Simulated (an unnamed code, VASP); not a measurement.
## Two plane-wave programs on Co

```
Co
1.0
     2.43717    0.00000    0.00000
    -1.21859    2.11065    0.00000
     0.00000    0.00000    7.97892
Co
4
Direct
  0.66667 0.33333 0.75000
  0.00000 0.00000 0.50000
  0.33333 0.66667 0.25000
  0.00000 0.00000 0.00000
```

Alike in both runs: task single point; functional r2SCAN; k mesh 12 × 12 × 4; occupations fermi-dirac, width 0.05 eV; collinear spin.

|  | VASP | unnamed code |
| --- | --- | --- |
| version | VASP 6.6.1 | unnamed code |
| potentials or method | VASP PAW PBE potentials, release 64 (Co) | unnamed-code PAW |
| plane-wave cutoff (eV) | 520 | 500 |
| valence electrons in the cell | 36 | 68 |

```csv
,VASP,unnamed code,unnamed code less VASP
gap on the k mesh at the Fermi level (eV),none,none,-
pressure (GPa),10.0,10.1,+0.07
"traceless stress, the component that is largest in VASP (GPa)",-0.86,-0.83,+0.031
net moment per atom (μB),1.76,1.76,+0.004
size of the moment on the site where the two differ most (μB),1.81,1.90,+0.081
```

VASP's potentials were made for PBE, not for r2SCAN. Site moments also hang on the region over which each program counts them. A gap of «none» marks a metal or a gap that the smearing closes. With one functional, cell and mesh, what is left measures potentials, basis and numerics. VASP's potentials hold 36 valence electrons a cell and the unnamed code's 68, so a difference there can come from the potentials and not from the codes.

Noted on the unnamed code's run: the magnetic or orbital state may not be the lowest.

Time and hardware:

- unnamed code: 32 s of wall time on 2 threads of an Intel Xeon Platinum 8488C (Sapphire Rapids), started by `dft run input.yaml --threads 2 --pin off --max-ram 5632MiB --backend cpu --events-out ev --progress --plain --runs-dir out`.

Each time is that of a single run on a host shared with other jobs, which can slow it. A time includes anything else that the run computed. The unnamed code was a development build. These times show the scale of the cost.
